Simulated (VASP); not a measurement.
# As3I (P4/mmm) in VASP: further runs

The runs below take As3I through single point, relaxation of cell and atoms, with PBE.

Everything below comes from runs of VASP 6.6.1. Logs are shortened: lines on timing, memory, paths and dates and some standing lists are left out, and cuts for length are marked.

## Step 1: The cell of the first run

The structure is tetragonal, space group P4/mmm (No. 123). The conventional cell has a = 5.110 Å, b = 5.110 Å, c = 3.444 Å, α = 90.00°, β = 90.00°, γ = 90.00°. Within 4.1 Å of As (site symmetry mmm) lie 10 As at 3.08 to 3.61 Å and 4 I at 3.08 Å. As (site symmetry 4/mmm) has 10 As at 3.08 to 3.44 Å and 4 I at 3.61 Å within 4.1 Å. I (site symmetry 4/mmm) has 12 As at 3.08 to 3.61 Å and 2 I at 3.44 Å within 4.1 Å.

## Step 2: Single point, PBE

Input file INCAR:

```
PREC = Accurate
ENCUT = 520
EDIFF = 1E-6
ISMEAR = 0
SIGMA = 0.1
LREAL = False
LASPH = True
NELM = 100
ALGO = Normal
ISIF = 2
LWAVE = False
LCHARG = False
GGA = PE
NBANDS = 19
```

Input file KPOINTS:

```
regular mesh
0
Gamma
  10 10 14
```

Input file POSCAR:

```
As3I
1.0
    5.1098446581      0.0000000000      0.0000000000
    0.0000000000      5.1098446581      0.0000000000
    0.0000000000      0.0000000000      3.4441503418
As I
3 1
Direct
    0.0000000000      0.5000000000      0.5000000000
    0.5000000000      0.0000000000      0.5000000000
    0.5000000000      0.5000000000      0.0000000000
    0.0000000000      0.0000000000      0.0000000000
```

Potentials or basis: VASP PAW PBE potentials, release 64 (As, I).

The run is started by

```sh
cat potpaw_PBE.64/As/POTCAR potpaw_PBE.64/I/POTCAR > POTCAR
mpirun -np 1 vasp_std > vasp.out
```

OUTCAR:

```text
PREC = Accurate
   ENCUT = 520
   EDIFF = 1E-6
   ISMEAR = 0
   LREAL = False
   LASPH = True
   NELM = 100
   ISIF = 2
   GGA = PE

 ion  position               nearest neighbor table
   1  0.000  0.500  0.500-   4 3.08   4 3.08   4 3.08   4 3.08
   2  0.500  0.000  0.500-   4 3.08   4 3.08   4 3.08   4 3.08
   3  0.500  0.500  0.000-
   4  0.000  0.000  0.000-   1 3.08   2 3.08   1 3.08   2 3.08   1 3.08   1 3.08   2 3.08   2 3.08

  LATTYP: Found a simple tetragonal cell.
 ALAT       =     5.1098446581
 C/A-ratio  =     0.6740225138

  Lattice vectors:

 A1 = (   5.1098446581,   0.0000000000,   0.0000000000)
 A2 = (   0.0000000000,   5.1098446581,   0.0000000000)
 A3 = (   0.0000000000,   0.0000000000,   3.4441503418)

Analysis of symmetry for initial positions (statically):
=====================================================================
 Subroutine PRICEL returns:
 Original cell was already a primitive cell.

 Routine SETGRP: Setting up the symmetry group for a
 simple tetragonal supercell.

 Subroutine GETGRP returns: Found 16 space group operations
 (whereof 16 operations were pure point group operations)
 out of a pool of 16 trial point group operations.

The static configuration has the point symmetry D_4h.

Analysis of symmetry for dynamics (positions and initial velocities):
=====================================================================
 Subroutine PRICEL returns:
 Original cell was already a primitive cell.

 Routine SETGRP: Setting up the symmetry group for a
 simple tetragonal supercell.

 Subroutine GETGRP returns: Found 16 space group operations
 (whereof 16 operations were pure point group operations)
 out of a pool of 16 trial point group operations.

The dynamic configuration has the point symmetry D_4h.

 Subroutine INISYM returns: Found 16 space group operations
 (whereof 16 operations are pure point group operations),
 and found     1 'primitive' translations

----------------------------------------------------------------------------------------

                                     Primitive cell

  volume of cell :      89.9285

  direct lattice vectors                    reciprocal lattice vectors
[... 87 lines left out ...]
   LSORBIT =      F    spin-orbit coupling
   LASPH  =      T    aspherical Exc in radial PAW
   ENCUT  =  520.0 eV  38.22 Ry    6.18 a.u.   9.50  9.50  6.40*2*pi/ulx,y,z
   NELM   =    100;   NELMIN=  2; NELMDL= -5     # of ELM steps
   EDIFF  = 0.1E-05   stopping-criterion for ELM
   LREAL  =      F    real-space projection
   EDIFFG = 0.1E-04   stopping-criterion for IOM
   NSW    =      0    number of steps for IOM
   IBRION =     -1    ionic relax: 0-MD 1-quasi-New 2-CG
   NFREE  =      0    steps in history (QN), initial steepest desc. (CG)
   ISIF   =      2    stress and relaxation
   ISYM   =      2    0-nonsym 1-usesym 2-fastsym
   POTIM  = 0.5000    time-step for ionic-motion
   TEBEG  =    0.0;   TEEND  =   0.0 temperature during run
   PSTRESS=    0.0 pullay stress
   NELECT =      22.0000    total number of electrons
   NUPDOWN=      -1.0000    fix difference up-down
   EMIN   =  10.00;   EMAX   =-10.00  energy-range for DOS
   EFERMI =   0.00;   METHOD = LEGACY
   ISMEAR =     0;   SIGMA  =   0.10  broadening in eV -4-tet -1-fermi 0-gaus
   EFERMI_NEDOS =   21; number of points for ismear=-14 and -15
   IALGO  =     38    algorithm
   IMIX   =      4    mixing-type and parameters
     AMIX     =   0.40;   BMIX     =  1.00
     AMIX_MAG =   1.60;   BMIX_MAG =  1.00
  volume/ion in A,a.u.               =      22.48       151.72
  Fermi-wavevector in a.u.,A,eV,Ry     =   1.023882  1.934856 14.263454  1.048334
  Thomas-Fermi vector in A             =   2.157639
   LORBIT       =      0    0 simple, 1 ext, 2 COOP (PROOUT), +10 PAW based schemes
   GGA     = PE    functional components
   LHFCALC =     F    Hartree Fock is set to
   AEXX    =    0.0000 exact exchange contribution
   IVDW    =     0    specifies the selected vdW correction
   LEPSILON=     F    determine dielectric tensor
   LRPA    =     F    only Hartree local field effects (RPA)
 non-spin polarized calculation
 Gauss-broadening in eV      SIGMA  =   0.10
  energy-cutoff  :      520.00
  volume of cell :       89.93
 maximum number of plane-waves:      2448
 NGX is ok and might be reduce to    40

 number of electron      22.0000001 magnetization

 Free energy of the ion-electron system (eV)
  ---------------------------------------------------
  ext. energy  EPLUGINS =         0.00000000
  ---------------------------------------------------
  free energy    TOTEN  =       -12.74962289 eV

  energy without entropy =      -12.73482008  energy(sigma->0) =      -12.74222148

 E-fermi :   6.5244     XC(G=0): -10.3518

 val. band max:        6.5199347914   @ k =   0.4000   0.1000   0.0714
 cond. band min:       6.5336047833   @ k =   0.3000   0.3000   0.1429
 fundamental gap:      0.0136699918
 Fermi energy:         6.5244173900

 k-point     1 :       0.0000    0.0000    0.0000
  band No.  band energies     occupation
      1      -8.9607      2.00000
      2      -5.1431      2.00000
      3      -3.9719      2.00000
      4      -1.4809      2.00000
      5      -0.0917      2.00000
      6      -0.0917      2.00000
[... 505 lines left out ...]
      6       1.0036      2.00000
[... 11 lines left out ...]
     18      10.9131      0.00000
     19      14.1652      0.00000

 [... further k-points ...]

------------------------ aborting loop because EDIFF is reached ----------------------------------------

  FORCE on cell =-STRESS in cart. coord.  units (eV):
  Direction    XX          YY          ZZ          XY          YZ          ZX
  --------------------------------------------------------------------------------------
  -------------------------------------------------------------------------------------
  Total       -0.0126229     -0.0126229     -0.0258056      0.0000000     -0.0000000      0.0000000
  in kB       -0.2248906     -0.2248906     -0.4597554      0.0000000     -0.0000000      0.0000000
  external PRESSURE =      -0.3031789 kB  Pullay stress =       0.0000000 kB

 VOLUME and BASIS-vectors are now :
 -----------------------------------------------------------------------------
  energy-cutoff  :      520.00
  volume of cell :       89.93
      direct lattice vectors                 reciprocal lattice vectors
     5.109844658  0.000000000  0.000000000     0.195700665  0.000000000  0.000000000
     0.000000000  5.109844658  0.000000000     0.000000000  0.195700665  0.000000000
     0.000000000  0.000000000  3.444150342     0.000000000  0.000000000  0.290347372

 POSITION                                       TOTAL-FORCE (eV/Angst)
 -----------------------------------------------------------------------------------
      0.00000      2.55492      1.72208         0.000000      0.000000      0.000000
      2.55492      0.00000      1.72208         0.000000      0.000000      0.000000
      2.55492      2.55492      0.00000         0.000000      0.000000      0.000000
      0.00000      0.00000      0.00000         0.000000      0.000000      0.000000
 -----------------------------------------------------------------------------------
    total drift:                                0.000000      0.000000     -0.000000

  FREE ENERGIE OF THE ION-ELECTRON SYSTEM (eV)
  ---------------------------------------------------
  free  energy   TOTEN  =       -12.7496228913 eV

  energy  without entropy=      -12.7348200786  energy(sigma->0) =      -12.74222148
```

stdout:

```text
POSCAR found type information on POSCAR AsI
 POSCAR found :  2 types and       4 ions
 scaLAPACK will be used
 LDA part: xc-table for (Slater+PW92), standard interpolation
 POSCAR, INCAR and KPOINTS ok, starting setup
 FFT: planning ... GRIDC
 FFT: planning ... GRID_SOFT
 FFT: planning ... GRID
 WAVECAR not read
 entering main loop
```

It took 3.5 min on 1 thread of Intel Xeon Platinum 8488C (Sapphire Rapids), shared host; peak memory 0.4 GiB.

Results:

```yaml
Free_energy: -12.7496 eV
Pressure: 0.0 GPa
Band_gap_on_the_k_mesh: zero (bands 11 and 12 overlap by 3.37 eV)
```

Caveat: spin-orbit coupling is left out, which moves the levels of the heavy elements.

## Step 3: Relaxation of cell and atoms, PBE

This run uses another cell than the first one, of 22.42 Å³/atom.

Input file INCAR:

```
PREC = Accurate
ENCUT = 600
EDIFF = 1E-6
ISMEAR = 0
SIGMA = 0.1
LREAL = F
LASPH = T
NELM = 60
ALGO = Normal
ISIF = 3
LWAVE = F
LCHARG = F
GGA = PE
IBRION = 2
NSW = 100
EDIFFG = -0.01
```

Input file KPOINTS:

```
Automatic mesh
0
Gamma
  10 10 14
```

Input file POSCAR:

```
As3I
1.0
    4.9838679442      0.0000000000      0.0000000000
    0.0000000000      4.9838679442      0.0000000000
    0.0000000000      0.0000000000      3.6104613427
As I
3 1
Direct
    0.0000000000      0.5000000000      0.5000000000
    0.5000000000      0.0000000000      0.5000000000
    0.5000000000      0.5000000000      0.0000000000
    0.0000000000      0.0000000000      0.0000000000
```

Potentials or basis: VASP PAW PBE potentials, release 64 (As, I).

The run is started by

```sh
cat potpaw_PBE.64/As/POTCAR potpaw_PBE.64/I/POTCAR > POTCAR
mpirun -np 1 vasp_std > vasp.out
```

Wall time 11 min (1 thread of Intel Xeon Platinum 8488C (Sapphire Rapids), shared host); peak memory 0.43 GiB.

The run converged. Its results:

```yaml
Free_energy: -12.7496 eV
Relaxed_volume: 22.48 Å³/atom
Relaxed_cell: a = 5.103 Å, b = 5.103 Å, c = 3.452 Å, α = 90.00°, β = 90.00°, γ = 90.00°
Space_group_after_relaxing_to_0.1_Å: P4/mmm (No. 123)
Energy_gained_by_relaxing: 4.8 meV/atom
Ionic_steps: 7
Pressure_after_relaxing: 0.0 GPa
Band_gap_on_the_k_mesh: zero (bands 11 and 12 overlap by 3.33 eV)
```

The path:
| step | energy change (eV) | largest force (eV/Å) | pressure (GPa) | volume (Å³) |
| --- | --- | --- | --- | --- |
| 1 | 0.0000 | 0.0000 | -0.05 | 89.68 |
| 2 | -0.0081 | 0.0000 | 0.04 | 89.59 |
| 3 | -0.0164 | 0.0000 | 0.26 | 89.37 |
| 4 | -0.0175 | 0.0000 | 0.38 | 89.26 |
| 5 | -0.0179 | 0.0000 | 0.51 | 89.14 |
| 6 | -0.0177 | 0.0000 | -0.57 | 90.73 |
| 7 | -0.0191 | 0.0000 | -0.01 | 89.90 |

Final structure:
```cif
data_structure
_symmetry_space_group_name_H-M 'P 1'
_symmetry_Int_Tables_number 1
_cell_length_a 5.1034
_cell_length_b 5.1034
_cell_length_c 3.4518
_cell_angle_alpha 90.000
_cell_angle_beta 90.000
_cell_angle_gamma 90.000
_cell_volume 89.90
loop_
_atom_site_label
_atom_site_type_symbol
_atom_site_fract_x
_atom_site_fract_y
_atom_site_fract_z
_atom_site_occupancy
As1 As 0.00000 0.50000 0.50000 1
As2 As 0.50000 0.00000 0.50000 1
As3 As 0.50000 0.50000 0.00000 1
I1 I 0.00000 0.00000 0.00000 1
```

Levels at points of the mesh, in eV from the Fermi level:
| k point | band 8 | band 9 | band 10 | band 11 | band 12 | band 13 | band 14 | band 15 |
| --- | --- | --- | --- | --- | --- | --- | --- | --- |
| (0.00, 0.00, 0.00) | -2.88 | -2.66 | 0.72 | 1.48 | 2.95 | 2.95 | 3.22 | 3.51 |
| (0.50, 0.00, 0.00) | -2.05 | -1.25 | -0.32 | -0.01 | 0.24 | 1.96 | 2.84 | 3.05 |
| (0.50, 0.50, 0.00) | -1.25 | -0.73 | -0.24 | -0.08 | -0.08 | 0.25 | 0.69 | 0.69 |
| (0.00, 0.00, 0.50) | -3.16 | -2.95 | -2.95 | -1.47 | -1.35 | -0.27 | -0.27 | 0.21 |
| (0.50, 0.00, 0.50) | -3.73 | -3.70 | -2.02 | -1.50 | -1.43 | 1.02 | 1.41 | 2.24 |
| (0.50, 0.50, 0.50) | -5.42 | 0.00 | 0.00 | 0.80 | 1.26 | 2.12 | 2.89 | 2.89 |

Caveat: spin-orbit coupling is left out, which moves the levels of the heavy elements.
